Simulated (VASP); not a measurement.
## Si: single point with PBE

Si:

```
Si
1.0
     0.00000    2.76217    2.76217
     2.76217    0.00000    2.76217
     2.76217    2.76217    0.00000
Si
2
Direct
  0.75000 0.75000 0.75000
  0.50000 0.50000 0.50000
```

```yaml
Program: VASP 6.6.1
Task: single point
Functional: PBE
Potentials_or_basis: VASP PAW PBE potentials, release 64 (Si)
Cutoff: 500 eV
k_mesh: 10 × 10 × 10
Occupations: gaussian, width 0.02 eV
Spin: no spin polarisation
```

- Pressure: -2.5 GPa
- Band gap on the k mesh: 0.67 eV (least direct gap 2.51 eV)

Levels at points of the mesh, in eV from the valence-band top:
| k point | band 1 | band 2 | band 3 | band 4 | band 5 | band 6 | band 7 | band 8 | band 9 |
| --- | --- | --- | --- | --- | --- | --- | --- | --- | --- |
| (0.00, 0.00, 0.00) | -11.61 | 0.00 | 0.00 | 0.00 | 2.54 | 2.54 | 2.54 | 2.79 | 7.69 |
| (0.50, 0.00, 0.00) | -9.41 | -6.73 | -1.15 | -1.15 | 1.36 | 3.36 | 3.36 | 7.66 | 10.42 |
| (0.50, 0.50, 0.00) | -7.65 | -7.65 | -2.72 | -2.72 | 0.81 | 0.81 | 9.68 | 9.68 | 10.81 |

Run time: 14 s on 1 thread of Intel Xeon 8481C, on a shared host, peak memory 0.15 GiB.

A k mesh can miss the band edges. PBE gaps usually lie below the measured ones, often by a third to a half.
